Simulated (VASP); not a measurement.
# Ni (P6/mmm) in VASP: notebook

Runs on Ni. Level: RPBE. Tasks: single point.

Program: VASP 6.6.1. These are calculated values, not measurements. Logs are shortened: lines on timing, memory, paths and dates and some standing lists are left out, and cuts for length are marked.

### Step 1. The cell of the first run

Symmetry: P6/mmm, No. 191, hexagonal system. Conventional cell: a = 3.922 Å, b = 3.922 Å, c = 2.360 Å, α = 90.00°, β = 90.00°, γ = 120.00°. Within 3.1 Å of Ni (site symmetry 6/mmm) lie 14 Ni at 2.36 to 2.55 Å. Ni (site symmetry -6m2) has 11 Ni at 2.26 to 2.55 Å within 3.0 Å.

### Step 2. Single point, RPBE (volume scaled by 0.92)

Contents of INCAR:

```
SYSTEM = Ni
ALGO = Normal
EDIFF = 1E-7
ENCUT = 520
GGA = RP
ISIF = 2
ISMEAR = -1
LASPH = .TRUE.
LCHARG = .FALSE.
LREAL = .FALSE.
LWAVE = .FALSE.
NBANDS = 22
NELM = 60
PREC = Accurate
SIGMA = 0.1
```

Contents of KPOINTS:

```
k-points
0
G
  10 10 15
  0 0 0
```

Contents of POSCAR:

```
Ni
1.0
    3.9215500847      0.0000000000      0.0000000000
   -1.9607750423      3.3961619956      0.0000000000
    0.0000000000      0.0000000000      2.3604729788
Ni
3
Direct
    0.0000000000      1.0000000000      0.0000000000
    0.3333333333      0.6666666667      0.5000000000
    0.6666666667      0.3333333333      0.5000000000
```

Potentials or basis: VASP PAW PBE potentials, release 64 (Ni).

Launch:

```
cat potpaw_PBE.64/Ni/POTCAR > POTCAR
mpirun -np 1 vasp_std > vasp.out
```

OUTCAR:

```text
SYSTEM = Ni
   EDIFF = 1E-7
   ENCUT = 520
   GGA = RP
   ISIF = 2
   ISMEAR = -1
   LASPH = .TRUE.
   LREAL = .FALSE.
   NELM = 60
   PREC = Accurate

 ion  position               nearest neighbor table
   1  0.000  0.000  0.000-   2 2.55   3 2.55   2 2.55   3 2.55   3 2.55   3 2.55   2 2.55   2 2.55
                             3 2.55   3 2.55   2 2.55   2 2.55
   2  0.333  0.667  0.500-   3 2.26   3 2.26   3 2.26   1 2.55   1 2.55   1 2.55   1 2.55   1 2.55
                             1 2.55
   3  0.667  0.333  0.500-   2 2.26   2 2.26   2 2.26   1 2.55   1 2.55   1 2.55   1 2.55   1 2.55
                             1 2.55

  LATTYP: Found a hexagonal cell.
 ALAT       =     3.9215500847
 C/A-ratio  =     0.6019234557

  Lattice vectors:

 A1 = (   3.9215500847,   0.0000000000,   0.0000000000)
 A2 = (  -1.9607750423,   3.3961619956,   0.0000000000)
 A3 = (   0.0000000000,   0.0000000000,   2.3604729788)

Analysis of symmetry for initial positions (statically):
=====================================================================
 Subroutine PRICEL returns:
 Original cell was already a primitive cell.

 Routine SETGRP: Setting up the symmetry group for a
 hexagonal supercell.

 Subroutine GETGRP returns: Found 24 space group operations
 (whereof 24 operations were pure point group operations)
 out of a pool of 24 trial point group operations.

The static configuration has the point symmetry D_6h.

Analysis of symmetry for dynamics (positions and initial velocities):
=====================================================================
 Subroutine PRICEL returns:
 Original cell was already a primitive cell.

 Routine SETGRP: Setting up the symmetry group for a
 hexagonal supercell.

 Subroutine GETGRP returns: Found 24 space group operations
 (whereof 24 operations were pure point group operations)
 out of a pool of 24 trial point group operations.

The dynamic configuration has the point symmetry D_6h.

 Subroutine INISYM returns: Found 24 space group operations
 (whereof 24 operations are pure point group operations),
 and found     1 'primitive' translations

----------------------------------------------------------------------------------------

                                     Primitive cell

  volume of cell :      31.4373

  direct lattice vectors                    reciprocal lattice vectors
     3.921550085  0.000000000  0.000000000     0.255001206  0.147225015  0.000000000
    -1.960775042  3.396161996  0.000000000     0.000000000  0.294450030  0.000000000
[... 80 lines left out ...]
   ICHARG =      2    charge: 1-file 2-atom 10-const
   ISPIN  =      1    spin polarized calculation?
   LNONCOLLINEAR =      F non collinear calculations
   LSORBIT =      F    spin-orbit coupling
   LASPH  =      T    aspherical Exc in radial PAW
   ENCUT  =  520.0 eV  38.22 Ry    6.18 a.u.   7.29  7.29  4.39*2*pi/ulx,y,z
   NELM   =     60;   NELMIN=  2; NELMDL= -5     # of ELM steps
   EDIFF  = 0.1E-06   stopping-criterion for ELM
   LREAL  =      F    real-space projection
   EDIFFG = 0.1E-05   stopping-criterion for IOM
   NSW    =      0    number of steps for IOM
   IBRION =     -1    ionic relax: 0-MD 1-quasi-New 2-CG
   NFREE  =      0    steps in history (QN), initial steepest desc. (CG)
   ISIF   =      2    stress and relaxation
   ISYM   =      2    0-nonsym 1-usesym 2-fastsym
   POTIM  = 0.5000    time-step for ionic-motion
   TEBEG  =    0.0;   TEEND  =   0.0 temperature during run
   PSTRESS=    0.0 pullay stress
   NELECT =      30.0000    total number of electrons
   NUPDOWN=      -1.0000    fix difference up-down
   EMIN   =  10.00;   EMAX   =-10.00  energy-range for DOS
   EFERMI =   0.00;   METHOD = LEGACY
   ISMEAR =    -1;   SIGMA  =   0.10  broadening in eV -4-tet -1-fermi 0-gaus
   EFERMI_NEDOS =   21; number of points for ismear=-14 and -15
   IALGO  =     38    algorithm
   IMIX   =      4    mixing-type and parameters
     AMIX     =   0.40;   BMIX     =  1.00
     AMIX_MAG =   1.60;   BMIX_MAG =  1.00
  volume/ion in A,a.u.               =      10.48        70.72
  Fermi-wavevector in a.u.,A,eV,Ry     =   1.611759  3.045783 35.344780  2.597768
  Thomas-Fermi vector in A             =   2.707098
   LORBIT       =      0    0 simple, 1 ext, 2 COOP (PROOUT), +10 PAW based schemes
   GGA     = RP    functional components
   LHFCALC =     F    Hartree Fock is set to
   AEXX    =    0.0000 exact exchange contribution
   IVDW    =     0    specifies the selected vdW correction
   LEPSILON=     F    determine dielectric tensor
   LRPA    =     F    only Hartree local field effects (RPA)
 non-spin polarized calculation
  energy-cutoff  :      520.00
  volume of cell :       31.44
 maximum number of plane-waves:       879
 NGX is ok and might be reduce to    30
   NGX = 15   NGY = 15   NGZ =  9

 number of electron      30.0000006 magnetization

 Free energy of the ion-electron system (eV)
  ---------------------------------------------------
  ext. energy  EPLUGINS =         0.00000000
  ---------------------------------------------------
  free energy    TOTEN  =       -14.37846688 eV

  energy without entropy =      -14.13238700  energy(sigma->0) =      -14.25542694

 E-fermi :   9.9220     XC(G=0): -13.3450

 val. band max:        9.9217127003   @ k =   0.3000   0.2000   0.2667
 cond. band min:       9.9223542595   @ k =   0.2000   0.1000   0.0000
 fundamental gap:      0.0006415592
 Fermi energy:         9.9219872506

 k-point     1 :       0.0000    0.0000    0.0000
  band No.  band energies     occupation
      1       0.7938      2.00000
      2       5.8583      2.00000
      3       7.0371      2.00000
      4       7.0371      2.00000
      5       7.0551      2.00000
      6       7.0551      2.00000
[... 589 lines left out ...]
     21      26.1312      0.00000
     22      27.1966      0.00000

 [... further k-points ...]
[... 5 lines left out ...]
  --------------------------------------------------------------------------------------
  -------------------------------------------------------------------------------------
  Total        3.5238681      3.5238681      3.3333857      0.0000000     -0.0000000     -0.0000000
  in kB      179.5911911    179.5911911    169.8834048      0.0000000     -0.0000000     -0.0000000
  external PRESSURE =     176.3552623 kB  Pullay stress =       0.0000000 kB

 VOLUME and BASIS-vectors are now :
 -----------------------------------------------------------------------------
  energy-cutoff  :      520.00
  volume of cell :       31.44
      direct lattice vectors                 reciprocal lattice vectors
     3.921550085  0.000000000  0.000000000     0.255001206  0.147225015  0.000000000
    -1.960775042  3.396161996  0.000000000     0.000000000  0.294450030  0.000000000
     0.000000000  0.000000000  2.360472979     0.000000000  0.000000000  0.423643909

 POSITION                                       TOTAL-FORCE (eV/Angst)
 -----------------------------------------------------------------------------------
      0.00000      0.00000      0.00000        -0.000000      0.000000      0.000000
     -0.00000      2.26411      1.18024         0.000000      0.000000      0.000000
      1.96078      1.13205      1.18024        -0.000000     -0.000000      0.000000
 -----------------------------------------------------------------------------------
    total drift:                               -0.000000      0.000000      0.000000

  FREE ENERGIE OF THE ION-ELECTRON SYSTEM (eV)
  ---------------------------------------------------
  free  energy   TOTEN  =       -14.3784668824 eV

  energy  without entropy=      -14.1323869995  energy(sigma->0) =      -14.25542694
```

OSZICAR:

```text
N       E                     dE             d eps       ncg     rms          rms(c)
DAV:   1     0.169286980936E+03    0.16929E+03   -0.13768E+04  5152   0.197E+03
DAV:   2    -0.981340667944E+01   -0.17910E+03   -0.16971E+03  4958   0.319E+02
DAV:   3    -0.169870049146E+02   -0.71736E+01   -0.68956E+01  5348   0.894E+01
DAV:   4    -0.170836062187E+02   -0.96601E-01   -0.96548E-01  6308   0.939E+00
DAV:   5    -0.170862268912E+02   -0.26207E-02   -0.26206E-02  5664   0.137E+00    0.168E+01
DAV:   6    -0.152709009737E+02    0.18153E+01   -0.18905E+01  5378   0.758E+01    0.109E+01
DAV:   7    -0.170463061038E+02   -0.17754E+01   -0.18999E+01  5750   0.914E+01    0.216E+01
DAV:   8    -0.144067789926E+02    0.26395E+01   -0.72127E+00  5790   0.510E+01    0.290E+00
DAV:   9    -0.143852729003E+02    0.21506E-01   -0.26253E-01  5312   0.611E+00    0.114E+00
DAV:  10    -0.143784587852E+02    0.68141E-02   -0.14412E-02  6402   0.180E+00    0.185E-01
DAV:  11    -0.143784411745E+02    0.17611E-04   -0.15091E-03  5938   0.649E-01    0.750E-02
DAV:  12    -0.143784723834E+02   -0.31209E-04   -0.18959E-04  6694   0.255E-01    0.362E-02
DAV:  13    -0.143784687111E+02    0.36723E-05   -0.26347E-05  6214   0.101E-01    0.720E-03
DAV:  14    -0.143784672512E+02    0.14599E-05   -0.23647E-06  5800   0.183E-02    0.289E-03
DAV:  15    -0.143784668835E+02    0.36772E-06   -0.17353E-07  3612   0.628E-03    0.115E-03
DAV:  16    -0.143784668824E+02    0.11132E-08   -0.20062E-08  2884   0.242E-03
   1 F= -.14378467E+02 E0= -.14255427E+02  d E =-.246080E+00
```

Wall time 68 s (1 thread of Intel Xeon Platinum 8259CL at 2.50GHz (Skylake/Cascade Lake), shared host); peak memory 0.18 GiB.

What came out:

```yaml
Free_energy: -14.3785 eV
Pressure: 17.6 GPa
Band_gap_on_the_k_mesh: zero (band 15 reaches 10.34 eV, above the bottom of band 16 at 9.73 eV)
```

Stress tensor (GPa, compression positive):
```
17.96  0.00  0.00
 0.00 17.96  0.00
 0.00  0.00 16.99
```

Levels at points of the mesh, in eV from the Fermi level:
| k point | band 14 | band 15 | band 16 | band 17 | band 18 | band 19 |
| --- | --- | --- | --- | --- | --- | --- |
| (0.00, 0.00, 0.00) | -1.04 | 0.07 | 0.07 | 6.49 | 6.49 | 6.51 |
| (0.50, 0.00, 0.00) | -0.23 | -0.21 | -0.13 | 0.12 | 0.12 | 6.85 |

Caveat: the cell differs from its parent crystal (volume scaled by 0.92); the PAW data sets were made with another functional, which shifts forces and pressure a little; the run has no spin polarisation.

### Step 3. Single point, RPBE (volume scaled by 0.96)

Contents of INCAR:

```
SYSTEM = Ni
ALGO = Normal ; EDIFF = 1E-6
ENCUT = 520 ; GGA = RP
ISIF = 2 ; ISMEAR = -1
LASPH = .TRUE. ; LCHARG = .FALSE.
LREAL = .FALSE. ; LWAVE = .FALSE.
NBANDS = 22 ; NELM = 100
PREC = Accurate ; SIGMA = 0.1
```

KPOINTS is that of step 2.

Contents of POSCAR:

```
Ni
1.0
    3.9775797987      0.0000000000      0.0000000000
   -1.9887898993      3.4446851512      0.0000000000
    0.0000000000      0.0000000000      2.3941985779
Ni
3
Direct
    0.0000000000      1.0000000000      0.0000000000
    0.3333333333      0.6666666667      0.5000000000
    0.6666666667      0.3333333333      0.5000000000
```

Potentials or basis: VASP PAW PBE potentials, release 64 (Ni).

Launch:

```
cat potpaw_PBE.64/Ni/POTCAR > POTCAR
mpirun -np 1 vasp_std > vasp.out
```

Run time: 70 s. Hardware: 1 thread of Intel Xeon Platinum 8259CL at 2.50GHz (Skylake/Cascade Lake), shared host; peak memory 0.19 GiB.

It converged, with:

```
Free energy            : -14.4855 eV
Pressure               : 7.9 GPa
Band gap on the k mesh : zero (band 15 reaches 9.70 eV, above the bottom of band 16 at 9.12 eV)
```

Stress tensor (GPa, compression positive):
```
8.08 0.00 0.00
0.00 8.08 0.00
0.00 0.00 7.54
```

Levels at points of the mesh, in eV from the Fermi level:
```tsv
k point	band 13	band 14	band 15	band 16	band 17	band 18	band 19	band 20
(0.00, 0.00, 0.00)	-0.98	-0.98	0.06	0.06	6.30	6.30	6.31	6.31
(0.50, 0.00, 0.00)	-0.24	-0.23	-0.20	-0.12	0.10	0.19	6.53	15.67
```

Caveat: the cell differs from its parent crystal (volume scaled by 0.96); the PAW data sets were made with another functional, which shifts forces and pressure a little; the run has no spin polarisation. Spin polarisation is off, so any magnetic state and its effect on volume and gap are missing.

### Step 4. Single point, RPBE

This run uses another cell than the first one, of 11.39 Å³/atom, 1.087 times its volume.

Contents of INCAR:

```
PREC     = Accurate       # precision mode
ENCUT    = 520            # plane-wave cutoff, eV
EDIFF    = 1E-6           # SCF threshold, eV
ISMEAR   = -1             # smearing method
SIGMA    = 0.1            # smearing width, eV
LREAL    = F              # projectors in reciprocal space
LASPH    = T              # aspherical terms in the spheres
NELM     = 60             # most SCF steps
ALGO     = Normal         # electronic algorithm
ISIF     = 2              # what is computed and relaxed
LWAVE    = F              # write WAVECAR
LCHARG   = F              # write CHGCAR
GGA      = RP             # functional
NBANDS   = 22             # bands
```

Contents of KPOINTS:

```
Automatic mesh
0
Gamma
  10 10 15
```

Contents of POSCAR:

```
Ni
1.0
    4.0320739648      0.0000000000      0.0000000000
   -2.0160369824      3.4918784835      0.0000000000
    0.0000000000      0.0000000000      2.4269998947
Ni
3
Direct
    0.0000000000      1.0000000000      0.0000000000
    0.3333333333      0.6666666667      0.5000000000
    0.6666666667      0.3333333333      0.5000000000
```

Launch:

```
cat potpaw_PBE.64/Ni/POTCAR > POTCAR
mpirun -np 1 vasp_std > vasp.out
```

Wall time 67 s (1 thread of Intel Xeon Platinum 8259CL at 2.50GHz (Skylake/Cascade Lake), shared host); peak memory 0.18 GiB.

Results (log left out):

- Free energy: -14.5184 eV
- Pressure: 0.2 GPa
- Band gap on the k mesh: zero (band 15 reaches 9.10 eV, above the bottom of band 16 at 8.56 eV)

Stress tensor (GPa, compression positive):
```
0.27 0.00 0.00
0.00 0.27 0.00
0.00 0.00 0.06
```

Levels at points of the mesh, in eV from the Fermi level:
```tsv
k point	band 14	band 15	band 16	band 17	band 18	band 19
(0.00, 0.00, 0.00)	-0.93	0.05	0.05	6.12	6.12	6.13
(0.50, 0.00, 0.00)	-0.22	-0.19	-0.12	0.09	0.25	6.24
```

Caveat: the PAW data sets were made with another functional, which shifts forces and pressure a little; the run has no spin polarisation. Spin polarisation is off, so any magnetic state and its effect on volume and gap are missing.

### Step 5. Single point, RPBE (volume scaled by 1.04)

Contents of INCAR:

```
SYSTEM = Ni
  PREC = Accurate
  ENCUT = 520
  EDIFF = 1E-6
  ISMEAR = -1
  SIGMA = 0.1
  LREAL = .False.
  LASPH = .True.
  NELM = 60
  ALGO = Normal
  ISIF = 2
  LWAVE = .False.
  LCHARG = .True.
  GGA = RP
  LELF = .True.
  LVHAR = .True.
  NBANDS = 22
```

Contents of KPOINTS:

```
regular mesh
0
Gamma
  10 10 15
  0 0 0
```

Contents of POSCAR:

```
Ni
1.0
    4.0851336544      0.0000000000      0.0000000000
   -2.0425668272      3.5378295225      0.0000000000
    0.0000000000      0.0000000000      2.4589377664
Ni
3
Direct
    0.0000000000      1.0000000000      0.0000000000
    0.3333333333      0.6666666667      0.5000000000
    0.6666666667      0.3333333333      0.5000000000
```

Launch:

```
cat potpaw_PBE.64/Ni/POTCAR > POTCAR
mpirun -np 1 vasp_std > vasp.out
```

Run time: 70 s. Hardware: 1 thread of Intel Xeon Platinum 8259CL at 2.50GHz (Skylake/Cascade Lake), shared host; peak memory 0.19 GiB.

The run converged. Its results:

```
Free energy            : -14.4928 eV
Pressure               : -5.9 GPa
Band gap on the k mesh : zero (band 15 reaches 8.56 eV, above the bottom of band 16 at 8.05 eV)
```

Levels at points of the mesh, in eV from the Fermi level:
| k point | band 13 | band 14 | band 15 | band 16 | band 17 | band 18 | band 19 | band 20 |
| --- | --- | --- | --- | --- | --- | --- | --- | --- |
| (0.00, 0.00, 0.00) | -0.88 | -0.88 | 0.04 | 0.04 | 5.95 | 5.95 | 5.96 | 5.96 |
| (0.50, 0.00, 0.00) | -0.23 | -0.21 | -0.19 | -0.11 | 0.08 | 0.31 | 5.97 | 14.94 |

Caveat: the cell differs from its parent crystal (volume scaled by 1.04); the PAW data sets were made with another functional, which shifts forces and pressure a little; the run has no spin polarisation.

### Step 6. Single point, RPBE (volume scaled by 1.08)

Contents of INCAR:

```
SYSTEM = Ni
  ALGO = Normal
  EDIFF = 1E-6
  ENCUT = 520
  GGA = RP
  ISIF = 2
  ISMEAR = -1
  LASPH = .True.
  LCHARG = .False.
  LREAL = .False.
  LWAVE = .False.
  NBANDS = 22
  NELM = 60
  PREC = Accurate
  SIGMA = 0.1
```

Contents of KPOINTS:

```
k-points
0
Gamma
  10 10 15
  0 0 0
```

Contents of POSCAR:

```
Ni
1.0
    4.1368496971      0.0000000000      0.0000000000
   -2.0684248485      3.5826169293      0.0000000000
    0.0000000000      0.0000000000      2.4900668655
Ni
3
Direct
    0.0000000000      1.0000000000      0.0000000000
    0.3333333333      0.6666666667      0.5000000000
    0.6666666667      0.3333333333      0.5000000000
```

Potentials or basis: VASP PAW PBE potentials, release 64 (Ni).

Launch:

```
cat potpaw_PBE.64/Ni/POTCAR > POTCAR
mpirun -np 1 vasp_std > vasp.out
```

Wall time 55 s (1 thread of Intel Xeon Platinum 8259CL at 2.50GHz (Skylake/Cascade Lake), shared host); peak memory 0.2 GiB.

It converged, with:

* Free energy: -14.4211 eV
* Pressure: -10.7 GPa
* Band gap on the k mesh: zero (band 15 reaches 8.06 eV, above the bottom of band 16 at 7.57 eV)

Stress tensor (GPa, compression positive):
```
-10.77   0.00   0.00
  0.00 -10.77   0.00
  0.00   0.00 -10.49
```

Levels at points of the mesh, in eV from the Fermi level:
```
           k point  band 14  band 15  band 16  band 17  band 18  band 19
(0.00, 0.00, 0.00)    -0.83     0.04     0.04     5.80     5.80     5.81
(0.50, 0.00, 0.00)    -0.20    -0.18    -0.11     0.07     0.37     5.72
```

Caveat: the cell differs from its parent crystal (volume scaled by 1.08); the PAW data sets were made with another functional, which shifts forces and pressure a little; the run has no spin polarisation.

### Step 7. Overview

```tsv
cell	gap on the mesh (eV)	pressure (GPa)
a = 3.922, b = 3.922, c = 2.360 Å, angles 90.0, 90.0, 120.0°, 3 atoms	none	17.6
a = 3.978, b = 3.978, c = 2.394 Å, angles 90.0, 90.0, 120.0°, 3 atoms	none	7.9
a = 4.032, b = 4.032, c = 2.427 Å, angles 90.0, 90.0, 120.0°, 3 atoms	none	0.2
a = 4.085, b = 4.085, c = 2.459 Å, angles 90.0, 90.0, 120.0°, 3 atoms	none	-5.9
a = 4.137, b = 4.137, c = 2.490 Å, angles 90.0, 90.0, 120.0°, 3 atoms	none	-10.7
```

Alike in all rows: task single point; level RPBE; potentials or basis VASP PAW PBE potentials, release 64 (Ni); no spin polarisation; k mesh 10 × 10 × 15; cutoff (eV) 520; smearing fermi-dirac 0.1 eV.

Caveats: the PAW data sets were made with another functional, which shifts forces and pressure a little; the run has no spin polarisation.

Absolute energies hang on the potentials; compare differences alone.
